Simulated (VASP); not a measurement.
A run of VASP 6.6.1:

The input INCAR:

```
SYSTEM = AlN
PREC     = Accurate       ! precision mode
ENCUT    = 520            ! plane-wave cutoff, eV
EDIFF    = 1E-6           ! SCF threshold, eV
ISMEAR   = 0              ! smearing method
SIGMA    = 0.02           ! smearing width, eV
LREAL    = .FALSE.        ! projectors in reciprocal space
LASPH    = .TRUE.         ! aspherical terms in the spheres
NELM     = 120            ! most SCF steps
ALGO     = Normal         ! electronic algorithm
ISIF     = 2              ! what is computed and relaxed
LWAVE    = .FALSE.        ! write WAVECAR
LCHARG   = .TRUE.         ! write CHGCAR
LDIPOL   = .TRUE.       
IDIPOL   = 3            
DIPOL    = 0.5 0.5 0.500
GGA      = CA             ! functional
LELF     = .TRUE.         ! ELF
LVHAR    = .TRUE.       
LVACPOTAV= .TRUE.       
NBANDS   = 11             ! bands
GGA_COMPAT= .FALSE.      
NELMDL   = -8
```

File KPOINTS:

```
regular mesh
0
G
  9 9 1
  0 0 0
```

POSCAR

```
AlN
1.0
    3.0460000000      0.0000000000      0.0000000000
   -1.5230000000      2.6379133799      0.0000000000
    0.0000000000      0.0000000000     28.0000000000
Al N
1 1
Direct
    0.3333333333      0.6666666667      0.5101964286
    0.6666666667      0.3333333333      0.4898035714
```

Potentials or basis: VASP PAW LDA potentials, release 64 (Al, N).

Launch:

```sh
$ cat potpaw_LDA.64/Al/POTCAR potpaw_LDA.64/N/POTCAR > POTCAR
$ mpirun -np 1 vasp_std > vasp.out
```

Hardware: 1 thread of Intel Xeon 8481C, with other jobs on the host.

Q: How long does it take, and how much memory?

A: Run time: 70 s on 1 thread of Intel Xeon 8481C, with other jobs on the host, peak memory 0.26 GiB. Counts: scf iterations 26, k points 12.
